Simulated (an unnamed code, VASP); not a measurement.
Two plane-wave programs on InSe2

```xyz
6
Lattice="3.8328 0.0000 0.0000 0.0000 3.8328 0.0000 0.0000 0.0000 9.3410" Properties=species:S:1:pos:R:3 pbc="T T T"
In    0.0000    1.9164    6.5865
In    1.9164    0.0000    2.7546
Se    0.0000    1.9164    3.4280
Se    1.9164    0.0000    5.9130
Se    0.0000    0.0000    0.0000
Se    1.9164    1.9164    0.0000
```

Alike in both runs: functional PBEsol; k mesh 10 × 10 × 4; occupations gaussian, width 0.1 eV; no spin polarisation.

The unnamed code relaxed the structure, and its values are those at the end. VASP's run is a single point on that final structure, the one shown.

```csv
,VASP,unnamed code
version,VASP 6.6.1,unnamed code
potentials or method,"VASP PAW PBE potentials, release 64 (In_d, Se)","scalar-relativistic, plane waves, PAW"
plane-wave cutoff (eV),500,420
valence electrons in the cell,50,90
```

|  | VASP | unnamed code | unnamed code less VASP |
| --- | --- | --- | --- |
| gap on the k mesh at the Fermi level (eV) | none | none | - |
| pressure (GPa) | 0.1 | 0.0 | -0.09 |

VASP's potentials were made for PBE, not for PBEsol. A gap of «none» marks a metal or a gap that the smearing closes. With one functional, cell and mesh, what is left measures potentials, basis and numerics. VASP's potentials hold 50 valence electrons a cell and the unnamed code's 90, so a difference there can come from the potentials and not from the codes.

Run times:

- unnamed code: 239 s of wall time on 1 thread of an Intel Xeon Platinum 8259CL (Skylake/Cascade Lake), started by `dft run input.yaml --threads 1 --pin off --max-ram 2560MiB --backend cpu --events-out ev --progress --plain --runs-dir out`.

Each run was timed once on a shared host, so it is rough. The unnamed code's time covers its whole relaxation, of 7 steps. The unnamed code was a development build.
